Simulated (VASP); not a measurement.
Wanted: the native input for a VASP 6.6.1 run.

```yaml
Task: single point
Functional: PBEsol
Potentials_or_basis: VASP PAW PBE potentials, release 64 (Bi_d)
Cutoff: 520 eV
k_mesh: 12 × 12 × 12
Occupations: gaussian, width 0.15 eV
Spin: no spin polarisation
Dipole_correction: no
Further_INCAR_settings: ALGO = Fast; EDIFF = 1e-07; NBANDS = 22
```

The structure of Bi lies in POSCAR:

```
Bi
1.0
    2.2389046832      1.2926322216      3.9540000000
   -2.2389046832      1.2926322216      3.9540000000
    0.0000000000     -2.5852644431      3.9540000000
Bi
2
Direct
    0.2338900000      0.2338900000      0.2338900000
    0.7661100000      0.7661100000      0.7661100000
```

This cell differs from its parent crystal: strain -0.015 along x and y, +0.000 along z.

These files were run (other wordings do the same):

INCAR

```
SYSTEM = Bi
ALGO = Fast
EDIFF = 1E-7
ENCUT = 520
GGA = PS
ISIF = 2
ISMEAR = 0
LASPH = .True.
LCHARG = .False.
LREAL = .False.
LWAVE = .False.
NBANDS = 22
NELM = 60
PREC = Accurate
SIGMA = 0.15
```

KPOINTS

```
k-points
0
Gamma
  12 12 12
  0 0 0
```

Potentials or basis: VASP PAW PBE potentials, release 64 (Bi_d).

Run with:

```console
$ cat potpaw_PBE.64/Bi_d/POTCAR > POTCAR
$ mpirun -np 1 vasp_std > vasp.out
```

It gave:

| Item | Value |
| --- | --- |
| Pressure | 0.9 GPa |
| Largest force | 0.254 eV/Å |
| Band gap on the k mesh | zero (bands 15 and 16 overlap by 0.28 eV) |

Caveat: the cell differs from its parent crystal (strain -0.015 along x and y, +0.000 along z); the PAW data sets were made with another functional, which shifts forces and pressure a little; spin-orbit coupling is left out, which moves the levels of the heavy elements.

It took 4.4 min on 1 thread of Intel(R) Xeon(R) Platinum 8259CL CPU @ 2.50GHz (Skylake/Cascade Lake), on a shared host, peak memory 0.36 GiB.
